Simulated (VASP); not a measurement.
# PtSe2 in VASP: notebook

The runs below take PtSe2 through single point, with HSE06, r2SCAN.

Program: VASP 6.6.1. These are calculated values, not measurements. Logs are shortened: lines on timing, memory, paths and dates and some standing lists are left out, and cuts for length are marked.

## Step 1: The cell of the first run

The cell holds a slab with vacuum, 3 atoms: a = 3.740 Å, b = 3.740 Å, c = 30.062 Å, α = 90.00°, β = 90.00°, γ = 120.00°.

## Step 2: Single point, HSE06 (strain +1.0%)

POSCAR

```
PtSe2
1.0
    3.7398150361      0.0000000000      0.0000000000
   -1.8699075181      3.2387748267      0.0000000000
    0.0000000000      0.0000000000     30.0620632936
Pt Se
1 2
Direct
    0.0000000000      0.0000000000      0.2993806484
    0.3333333333      0.6666666667      0.3425724777
    0.6666666667      0.3333333333      0.2561888190
```

INCAR.step1

```
  PREC = Accurate
  ENCUT = 520
  EDIFF = 1E-5
  ISMEAR = 0
  SIGMA = 0.01
  LREAL = False
  LASPH = True
  NELM = 60
  ALGO = Normal
  ISIF = 2
  LWAVE = True
  LDIPOL = True
  IDIPOL = 3
  DIPOL = 0.5 0.5 0.299
  GGA = PE
  NBANDS = 18
```

INCAR.step2

```
  PREC = Accurate
  ENCUT = 520
  EDIFF = 1E-6
  ISMEAR = 0
  SIGMA = 0.01
  LREAL = False
  LASPH = True
  NELM = 60
  ALGO = Normal
  ISIF = 2
  LWAVE = False
  LCHARG = True
  LDIPOL = True
  IDIPOL = 3
  DIPOL = 0.5 0.5 0.299
  GGA = PE
  LHFCALC = True
  HFSCREEN = 0.2079
  PRECFOCK = Normal
  LELF = True
  LVHAR = True
  LVACPOTAV = True
  ISTART = 1
  NBANDS = 18
```

KPOINTS

```
regular mesh
0
Gamma
  6 6 1
```

Potentials or basis: VASP PAW PBE potentials, release 64 (Pt, Se).

Launch:

```
cat potpaw_PBE.64/Pt/POTCAR potpaw_PBE.64/Se/POTCAR > POTCAR
cp INCAR.step1 INCAR
mpirun -np 1 vasp_std > vasp.out
cp INCAR.step2 INCAR
mpirun -np 1 vasp_std > vasp.out
```

OUTCAR:

```text
PREC = Accurate
   ENCUT = 520
   EDIFF = 1E-6
   ISMEAR = 0
   LREAL = False
   LASPH = True
   NELM = 60
   ISIF = 2
   GGA = PE
   LHFCALC = True
   HFSCREEN = 0.2079
   PRECFOCK = Normal
   ISTART = 1

 ion  position               nearest neighbor table
   1  0.000  0.000  0.299-   2 2.52   2 2.52   2 2.52   3 2.52   3 2.52   3 2.52
   2  0.333  0.667  0.343-   1 2.52   1 2.52   1 2.52
   3  0.667  0.333  0.256-   1 2.52   1 2.52   1 2.52

  LATTYP: Found a hexagonal cell.
 ALAT       =     3.7398150361
 C/A-ratio  =     8.0383823808

  Lattice vectors:

 A1 = (   3.7398150361,   0.0000000000,   0.0000000000)
 A2 = (  -1.8699075181,   3.2387748267,   0.0000000000)
 A3 = (   0.0000000000,   0.0000000000,  30.0620632936)

Analysis of symmetry for initial positions (statically):
=====================================================================
 Subroutine PRICEL returns:
 Original cell was already a primitive cell.

 Routine SETGRP: Setting up the symmetry group for a
 hexagonal supercell.

 Subroutine GETGRP returns: Found 12 space group operations
 (whereof  6 operations were pure point group operations)
 out of a pool of 24 trial point group operations.

The static configuration has the point symmetry C_3v.
 The point group associated with its full space group is D_3d.

Analysis of symmetry for dynamics (positions and initial velocities):
=====================================================================
 Subroutine PRICEL returns:
 Original cell was already a primitive cell.

 Routine SETGRP: Setting up the symmetry group for a
 hexagonal supercell.

 Subroutine GETGRP returns: Found 12 space group operations
 (whereof  6 operations were pure point group operations)
 out of a pool of 24 trial point group operations.

The dynamic configuration has the point symmetry C_3v.
 The point group associated with its full space group is D_3d.

 Subroutine INISYM returns: Found 12 space group operations
 (whereof  6 operations are pure point group operations),
 and found     1 'primitive' translations

----------------------------------------------------------------------------------------

                                     Primitive cell

  volume of cell :     364.1243

  direct lattice vectors                    reciprocal lattice vectors
     3.739815036  0.000000000  0.000000000     0.267392903  0.154379365  0.000000000
    -1.869907518  3.238774827  0.000000000     0.000000000  0.308758729  0.000000000
     0.000000000  0.000000000 30.062063294     0.000000000  0.000000000  0.033264516

  length of vectors
     3.739815036  3.739815036 30.062063294     0.308758729  0.308758729  0.033264516

  position of ions in fractional coordinates (direct lattice)
     0.000000000  0.000000000  0.299380648
     0.333333333  0.666666667  0.342572478
     0.666666667  0.333333333  0.256188819

  ion indices of the primitive-cell ions
   primitive index   ion index
                 1           1
                 2           2
                 3           3

----------------------------------------------------------------------------------------

 KPOINTS: regular mesh

Automatic generation of k-mesh.
 Grid dimensions read from file:
 generate k-points for:    6    6    1

 Generating k-lattice:

  Cartesian coordinates                     Fractional coordinates (reciprocal lattice)
     0.044565484  0.025729894  0.000000000     0.166666667  0.000000000  0.000000000
     0.000000000  0.051459788  0.000000000     0.000000000  0.166666667  0.000000000
     0.000000000  0.000000000  0.033264516     0.000000000  0.000000000  1.000000000

  Length of vectors
     0.051459788  0.051459788  0.033264516

  Shift w.r.t. Gamma in fractional coordinates (k-lattice)
     0.000000000  0.000000000  0.000000000

 Subroutine IBZKPT returns following result:
 ===========================================

 Found      7 irreducible k-points:

 Following reciprocal coordinates:
            Coordinates               Weight
  0.000000  0.000000  0.000000      1.000000
  0.166667  0.000000  0.000000      6.000000
  0.333333  0.000000  0.000000      6.000000
  0.500000  0.000000  0.000000      3.000000
  0.166667  0.166667  0.000000      6.000000
  0.333333  0.166667  0.000000     12.000000
  0.333333  0.333333  0.000000      2.000000
   k-points           NKPTS =      7   k-points in BZ     NKDIM =     36   number of bands    NBANDS=     18
   number of dos      NEDOS =    301   number of ions     NIONS =      3
   total plane-waves  NPLWV = 175616
   dimension x,y,z NGX =    28 NGY =   28 NGZ =  224
   dimension x,y,z NGXF=    56 NGYF=   56 NGZF=  448
   ions per type =               1   2
   NGX,Y,Z   is equivalent  to a cutoff of  12.45, 12.45, 12.39 a.u.
   NGXF,Y,Z  is equivalent  to a cutoff of  24.89, 24.89, 24.77 a.u.
 SYSTEM =  unknown system
   PREC   = accura    normal or accurate (medium, high low for compatibility)
   ISTART =      1    job   : 0-new  1-cont  2-samecut
   ICHARG =      0    charge: 1-file 2-atom 10-const
   ISPIN  =      1    spin polarized calculation?
   LNONCOLLINEAR =      F non collinear calculations
   LSORBIT =      F    spin-orbit coupling
   LASPH  =      T    aspherical Exc in radial PAW
   ENCUT  =  520.0 eV  38.22 Ry    6.18 a.u.   6.95  6.95 55.90*2*pi/ulx,y,z
   NELM   =     60;   NELMIN=  2; NELMDL=  0     # of ELM steps
   EDIFF  = 0.1E-05   stopping-criterion for ELM
   LREAL  =      F    real-space projection
   EDIFFG = 0.1E-04   stopping-criterion for IOM
   NSW    =      0    number of steps for IOM
   IBRION =     -1    ionic relax: 0-MD 1-quasi-New 2-CG
   NFREE  =      0    steps in history (QN), initial steepest desc. (CG)
   ISIF   =      2    stress and relaxation
   ISYM   =      3    0-nonsym 1-usesym 2-fastsym
   POTIM  = 0.5000    time-step for ionic-motion
   TEBEG  =    0.0;   TEEND  =   0.0 temperature during run
   PSTRESS=    0.0 pullay stress
   NELECT =      22.0000    total number of electrons
   NUPDOWN=      -1.0000    fix difference up-down
   EMIN   =  10.00;   EMAX   =-10.00  energy-range for DOS
   EFERMI =   0.00;   METHOD = LEGACY
   ISMEAR =     0;   SIGMA  =   0.01  broadening in eV -4-tet -1-fermi 0-gaus
   EFERMI_NEDOS =   21; number of points for ismear=-14 and -15
   IALGO  =     38    algorithm
   IMIX   =      1    mixing-type and parameters
     AMIX     =   0.40;   BMIX     =  1.00
     AMIX_MAG =   1.60;   BMIX_MAG =  1.00
  volume/ion in A,a.u.               =     121.37       819.08
  Fermi-wavevector in a.u.,A,eV,Ry     =   0.642391  1.213942  5.614657  0.412666
  Thomas-Fermi vector in A             =   1.709045
   LORBIT       =      0    0 simple, 1 ext, 2 COOP (PROOUT), +10 PAW based schemes
   GGA     = PE    functional components
   LHFCALC =     T    Hartree Fock is set to
   PRECFOCK=normal    Normal, Fast or Accurate (Low or Medium for compatibility)
   ENCUT4O =  -1.0   cutoff for four orbital integrals eV
   NKREDX  =     1    reduce k-point grid by
   NKREDY  =     1    reduce k-point grid by
   NKREDZ  =     1    reduce k-point grid by
   AEXX    =    0.2500 exact exchange contribution
   HFSCREEN=    0.2079 screening length (either q_TF or 0.3 A-1)
   HFSCREENC=   0.2079 screening length for correlation (either q_TF or 0.3 A-1)
   ENCUTFOCK=  -1.0 apply spherical cutoff to Coloumb kernel
   IVDW    =     0    specifies the selected vdW correction
   LEPSILON=     F    determine dielectric tensor
   LRPA    =     F    only Hartree local field effects (RPA)
 non-spin polarized calculation
 Gauss-broadening in eV      SIGMA  =   0.01
  energy-cutoff  :      520.00
  volume of cell :      364.12
 maximum number of plane-waves:      9836
 NGX is ok and might be reduce to    28
  NGX = 24; NGY = 24; NGZ =168

 number of electron      21.9999998 magnetization

 dipolmoment           0.000000      0.000000      0.000035 electrons x Angstroem

 Free energy of the ion-electron system (eV)
  ---------------------------------------------------
  ext. energy  EPLUGINS =         0.00000000
  ---------------------------------------------------
  free energy    TOTEN  =       -17.26312551 eV

  energy without entropy =      -17.26312551  energy(sigma->0) =      -17.26312551

 E-fermi :  -4.2524     XC(G=0):  -1.8547

 val. band max:       -4.3688781632   @ k =   0.0000   0.0000   0.0000
 cond. band min:      -2.1286429719   @ k =   0.1667   0.0000   0.0000
 fundamental gap:      2.2402351914
 Fermi energy:        -4.2523752386

 k-point     1 :       0.0000    0.0000    0.0000
  band No.  band energies     occupation
      1     -19.7301      2.00000
      2     -17.6905      2.00000
      3     -10.1528      2.00000
      4     -10.0873      2.00000
      5     -10.0873      2.00000
      6      -7.9926      2.00000
      7      -7.9926      2.00000
      8      -6.0346      2.00000
      9      -4.9144      2.00000
     10      -4.3689      2.00000
     11      -4.3689      2.00000
     12      -0.7285      0.00000
     13      -0.7285      0.00000
     14       0.9667      0.00000
     15       1.5429      0.00000
     16       1.9138      0.00000
     17       1.9884      0.00000
     18       2.3425      0.00000

 k-point     2 :       0.1667    0.0000    0.0000
  band No.  band energies     occupation
      1     -19.4132      2.00000
      2     -17.7248      2.00000
      3     -10.1279      2.00000
      4      -9.8807      2.00000
      5      -9.8450      2.00000
      6      -8.3601      2.00000
      7      -8.1695      2.00000
      8      -6.7447      2.00000
      9      -4.7947      2.00000
     10      -4.5452      2.00000
     11      -4.5028      2.00000
     12      -2.1286      0.00000
     13      -1.0313      0.00000
     14       1.6925      0.00000
     15       1.9398      0.00000
     16       2.3380      0.00000
     17       2.6951      0.00000
     18       2.8389      0.00000

 k-point     3 :       0.3333    0.0000    0.0000
  band No.  band energies     occupation
      1     -18.6480      2.00000
      2     -17.8117      2.00000
      3     -10.4244      2.00000
      4      -9.5694      2.00000
      5      -9.3942      2.00000
      6      -8.8827      2.00000
      7      -8.1108      2.00000
      8      -7.1852      2.00000
      9      -6.0616      2.00000
     10      -5.4746      2.00000
     11      -5.0443      2.00000
     12      -1.9754      0.00000
     13      -1.0590      0.00000
     14       1.5093      0.00000
     15       2.9352      0.00000
     16       3.0601      0.00000
     17       3.5195      0.00000
     18       3.7178      0.00000

 k-point     4 :       0.5000    0.0000    0.0000
  band No.  band energies     occupation
      1     -18.1172      2.00000
      2     -17.9099      2.00000
      3     -11.1461      2.00000
      4      -9.5425      2.00000
      5      -8.9198      2.00000
      6      -8.4603      2.00000
      7      -7.5301      2.00000
      8      -7.3633      2.00000
      9      -6.8305      2.00000
     10      -6.4140      2.00000
     11      -5.8654      2.00000
     12      -1.2861      0.00000
     13      -0.9427      0.00000
     14       1.2506      0.00000
     15       2.7208      0.00000
     16       4.0703      0.00000
     17       4.5865      0.00000
     18       5.0087      0.00000

 k-point     5 :       0.1667    0.1667    0.0000
  band No.  band energies     occupation
      1     -18.8653      2.00000
      2     -17.7841      2.00000
      3     -10.0232      2.00000
      4      -9.7731      2.00000
      5      -9.4843      2.00000
      6      -8.7129      2.00000
      7      -8.5002      2.00000
      8      -7.2851      2.00000
      9      -5.4324      2.00000
     10      -5.4320      2.00000
     11      -4.4734      2.00000
     12      -1.9550      0.00000
     13      -1.8925      0.00000
     14       2.5586      0.00000
     15       2.5715      0.00000
     16       3.0569      0.00000
     17       3.1577      0.00000
     18       3.4305      0.00000

 k-point     6 :       0.3333    0.1667    0.0000
  band No.  band energies     occupation
      1     -18.1687      2.00000
      2     -17.8684      2.00000
      3     -10.6485      2.00000
      4      -9.7542      2.00000
      5      -9.0692      2.00000
      6      -8.5734      2.00000
      7      -8.2076      2.00000
      8      -7.4101      2.00000
      9      -6.8302      2.00000
     10      -6.0708      2.00000
     11      -5.2579      2.00000
     12      -1.9294      0.00000
     13      -1.3908      0.00000
     14       2.1830      0.00000
     15       3.5879      0.00000
     16       4.0586      0.00000
     17       4.6538      0.00000
     18       4.7521      0.00000

 k-point     7 :       0.3333    0.3333    0.0000
  band No.  band energies     occupation
      1     -17.8997      2.00000
      2     -17.8996      2.00000
      3     -10.1436      2.00000
      4      -9.8742      2.00000
      5      -9.8741      2.00000
      6      -8.2863      2.00000
      7      -8.2863      2.00000
      8      -7.7513      2.00000
      9      -6.7571      2.00000
     10      -5.8059      2.00000
     11      -5.8059      2.00000
     12      -1.9022      0.00000
     13      -1.9021      0.00000
     14       2.8078      0.00000
     15       4.6881      0.00000
     16       4.6881      0.00000
     17       5.2232      0.00000
     18       5.4728      0.00000

------------------------ aborting loop because EDIFF is reached ----------------------------------------

 vacuum level on the upper side and lower side of the slab       (xc-potential included)        -0.029        -0.025

  FORCE on cell =-STRESS in cart. coord.  units (eV):
  Direction    XX          YY          ZZ          XY          YZ          ZX
  --------------------------------------------------------------------------------------
  -------------------------------------------------------------------------------------
  Total       -1.5985156     -1.5985156     -0.7457126      0.0000000      0.0000000      0.0000000
  in kB       -7.0336020     -7.0336020     -3.2811976      0.0000000      0.0000000      0.0000000
  external PRESSURE =      -5.7828005 kB  Pullay stress =       0.0000000 kB

 VOLUME and BASIS-vectors are now :
 -----------------------------------------------------------------------------
  energy-cutoff  :      520.00
  volume of cell :      364.12
      direct lattice vectors                 reciprocal lattice vectors
     3.739815036  0.000000000  0.000000000     0.267392903  0.154379365  0.000000000
    -1.869907518  3.238774827  0.000000000     0.000000000  0.308758729  0.000000000
     0.000000000  0.000000000 30.062063294     0.000000000  0.000000000  0.033264516

 POSITION                                       TOTAL-FORCE (eV/Angst)
 -----------------------------------------------------------------------------------
      0.00000      0.00000      9.00000         0.000000      0.000000     -0.000000
     -0.00000      2.15918     10.29844         0.000000     -0.000000     -0.281429
      1.86991      1.07959      7.70156        -0.000000      0.000000      0.281429
 -----------------------------------------------------------------------------------
    total drift:                                0.000000     -0.000000      0.000457

  FREE ENERGIE OF THE ION-ELECTRON SYSTEM (eV)
  ---------------------------------------------------
  free  energy   TOTEN  =       -17.2631255066 eV

  energy  without entropy=      -17.2631255066  energy(sigma->0) =      -17.26312551

 vacuum level on the upper side and lower side of the slab         1.857         1.857
```

Wall time 62 min (1 thread of Intel Xeon 8259CL, shared host); peak memory 0.64 GiB.

Results:

```yaml
Free_energy: -17.2631 eV
Largest_force: 0.281 eV/Å
Band_gap_on_the_k_mesh: 2.24 eV (least direct gap 2.37 eV)
Ionisation_potential_of_the_upper_face: 6.23 eV
```

Forces on the atoms (eV/Å):
```
Pt   0.000  0.000  0.000
Se   0.000  0.000 -0.281
Se   0.000  0.000  0.281
```

Levels at points of the mesh, in eV from the valence-band top:
```
           k point  band 9  band 10  band 11  band 12  band 13  band 14
(0.00, 0.00, 0.00)   -0.55     0.00     0.00     3.64     3.64     5.34
(0.50, 0.00, 0.00)   -2.46    -2.05    -1.50     3.08     3.43     5.62
```

Caveat: the cell differs from its parent crystal (strain +1.0%); the PAW data sets were made with another functional, which shifts forces and pressure a little; spin-orbit coupling is left out, which moves the levels of the heavy elements.

## Step 3: Single point, r2SCAN, non-collinear spin, zero start, spin-orbit coupling (strain +2.0%)

POSCAR

```
PtSe2
1.0
    3.7768429078      0.0000000000      0.0000000000
   -1.8884214539      3.2708419042      0.0000000000
    0.0000000000      0.0000000000     30.0620632936
Pt Se
1 2
Direct
    0.0000000000      0.0000000000      0.2993806484
    0.3333333333      0.6666666667      0.3419396799
    0.6666666667      0.3333333333      0.2568216169
```

INCAR.step1

```
SYSTEM = PtSe2
ALGO     = Normal         ! electronic algorithm
DIPOL    = 0.5 0.5 0.299
EDIFF    = 1E-4           ! SCF threshold, eV
ENCUT    = 520            ! plane-wave cutoff, eV
GGA      = PE             ! functional
GGA_COMPAT= .FALSE.      
IDIPOL   = 3            
ISMEAR   = 0              ! smearing method
KPAR     = 4            
LASPH    = .TRUE.         ! aspherical terms in the spheres
LCHARG   = .FALSE.        ! write CHGCAR
LDIPOL   = .TRUE.       
LMAXMIX  = 4              ! l up to which the mixer works
LREAL    = .FALSE.        ! projectors in reciprocal space
LSORBIT  = .TRUE.         ! spin-orbit coupling
LWAVE    = .TRUE.         ! write WAVECAR
MAGMOM   = 0 0 0 0 0 0 0 0 0 ! initial moments
NBANDS   = 35             ! bands
NELM     = 150            ! most SCF steps
PREC     = Accurate       ! precision mode
SIGMA    = 0.01           ! smearing width, eV
```

INCAR.step2

```
SYSTEM = PtSe2
ALGO     = Normal         ! electronic algorithm
DIPOL    = 0.5 0.5 0.299
EDIFF    = 1E-6           ! SCF threshold, eV
ENCUT    = 520            ! plane-wave cutoff, eV
GGA_COMPAT= .FALSE.      
IDIPOL   = 3            
ISIF     = 2              ! what is computed and relaxed
ISMEAR   = 0              ! smearing method
ISTART   = 1            
KPAR     = 4            
LASPH    = .TRUE.         ! aspherical terms in the spheres
LCHARG   = .FALSE.        ! write CHGCAR
LDIPOL   = .TRUE.       
LMAXMIX  = 4              ! l up to which the mixer works
LMIXTAU  = .TRUE.       
LORBIT   = 11             ! projections on sites
LORBMOM  = .TRUE.       
LREAL    = .FALSE.        ! projectors in reciprocal space
LSORBIT  = .TRUE.         ! spin-orbit coupling
LWAVE    = .FALSE.        ! write WAVECAR
MAGMOM   = 0 0 0 0 0 0 0 0 0 ! initial moments
METAGGA  = R2SCAN         ! meta-GGA
NBANDS   = 35             ! bands
NELM     = 150            ! most SCF steps
PREC     = Accurate       ! precision mode
SIGMA    = 0.01           ! smearing width, eV
```

KPOINTS

```
k-points
0
G
  12 12 1
  0 0 0
```

Potentials or basis: VASP PAW PBE potentials, release 64 (Pt, Se).

Launch:

```
cat potpaw_PBE.64/Pt/POTCAR potpaw_PBE.64/Se/POTCAR > POTCAR
cp INCAR.step1 INCAR
mpirun -np 4 vasp_ncl > vasp.out
cp INCAR.step2 INCAR
mpirun -np 4 vasp_ncl > vasp.out
```

Wall time 43 min (4 MPI ranks of Oxide Virtual Turin-like, shared host); peak memory 1.8 GiB.

The run converged. Its results:

* Free energy: -81.7999 eV
* Largest force: 0.037 eV/Å
* Net moment: 0.00 μB per cell
* Valence electrons inside the program's atomic spheres: Pt 9.30; Se 3.81

Forces in eV/Å, atoms in the order of the input:
```
Pt   0.000  0.000  0.000
Se   0.000  0.000  0.037
Se   0.000  0.000 -0.037
```

Moments on the atoms (μB; x, y, z):
```
Pt  0.00 0.00 0.00
Se  0.00 0.00 0.00
Se  0.00 0.00 0.00
```

Caveat: the cell differs from its parent crystal (strain +2.0%); the PAW data sets were made with another functional, which shifts forces and pressure a little.

(Part 1 of 2 ends here.)
